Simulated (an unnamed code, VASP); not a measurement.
## CsI in VASP and in the unnamed code

```
CELL_PARAMETERS angstrom
5.36362 0.00000 0.00000
-2.68181 4.64503 0.00000
0.00000 0.00000 9.45479
ATOMIC_POSITIONS crystal
Cs 0.00000 0.00000 0.00000
Cs 0.00000 0.00000 0.50000
I 0.33333 0.66667 0.25000
I 0.66667 0.33333 0.75000
```

Alike in both runs: task single point; functional LDA; k mesh 6 × 6 × 4; no spin polarisation.

```csv
,VASP,unnamed code
version,VASP 6.6.1,unnamed code
potentials or method,"VASP PAW LDA potentials, release 64 (Cs_sv, I)","plane waves, PAW"
plane-wave cutoff (eV),500,420
occupations,"gaussian, width 0.01 eV",fixed
valence electrons in the cell,32,52
```

|  | VASP | unnamed code | unnamed code less VASP |
| --- | --- | --- | --- |
| gap on the k mesh at the Fermi level (eV) | 3.52 | 3.52 | -0.005 |
| pressure (GPa) | -1.2 | -1.2 | -0.03 |
| traceless stress, the component that is largest in VASP (GPa) | -0.09 | -0.09 | -0.003 |

LDA's correlation is that of Perdew and Zunger in VASP and of Perdew and Wang (1992) in the unnamed code. VASP's potentials hold 32 valence electrons a cell and the unnamed code's 52, so a difference there can come from the potentials and not from the codes.

Neither program's run includes spin-orbit coupling.

Time and hardware:

|  | VASP | unnamed code |
| --- | --- | --- |
| wall time | not given | 16 s |
| run on | 1 core | 2 threads |
| processor | AMD EPYC 9R45 (Zen 5) | Intel Xeon at 2.5 GHz (Skylake/Cascade Lake) |
| launch command | `mpirun -np 1 vasp_std > vasp.out` | `dft run input.yaml --threads 2 --pin off --max-ram 2211MiB --backend cpu --events-out ev --progress --plain --runs-dir out` |

Each time is that of a single run on a host shared with other jobs, which can slow it. A time includes anything else that the run computed. The unnamed code was a development build. These times show the scale of the cost.
